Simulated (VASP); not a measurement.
The system is TiO2.

```
Ti O
1.0
     2.70603   -2.70666    0.00000
     2.70603    2.70666    0.00000
    -2.63353    0.00000    4.79664
Ti O
2 4
Cartesian
  2.0476 1.9807 1.1992
  0.7309 -1.9807 3.5975
  -0.6205 -0.6563 3.2001
  3.3990 0.6563 1.5966
  2.0822 -0.6563 3.9949
  0.6963 0.6563 0.8018
```

Base run:

| Quantity | Value |
| --- | --- |
| Program | VASP 6.6.1 |
| Functional | PBEsol |
| Potentials or basis | VASP PAW PBE potentials, release 64 (Ti_sv, O) |
| Cutoff | 600 eV |
| k mesh | 6 × 6 × 4 |
| Occupations | gaussian, width 0.01 eV |
| Spin | no spin polarisation |

Its results: band gap on the k mesh 2.01 eV (least direct gap 2.34 eV); pressure -7.1 GPa; largest force 0.217 eV/Å.

Q: The run is repeated on the same cell with these changes: k mesh from 6 × 6 × 4 to 2 × 2 × 2. What comes out?

A: Band gap on the k mesh 1.98 eV (least direct gap 2.42 eV); pressure -8.0 GPa; largest force 0.394 eV/Å.

Caveats: some runs use coarse meshes; the PAW data sets were made with another functional, which shifts forces and pressure a little; the cell stands under tension (at least some runs).

A k mesh can miss the band edges.

Of two timed runs behind this (PBEsol single point; inputs of 6 atoms), the shorter took 21 s of wall time and the longer 2.2 min, on one MPI rank of Intel Xeon Platinum 8488C (Sapphire Rapids). Launch command: `mpirun -np 1 vasp_std > vasp.out`. The hosts were shared with other jobs.
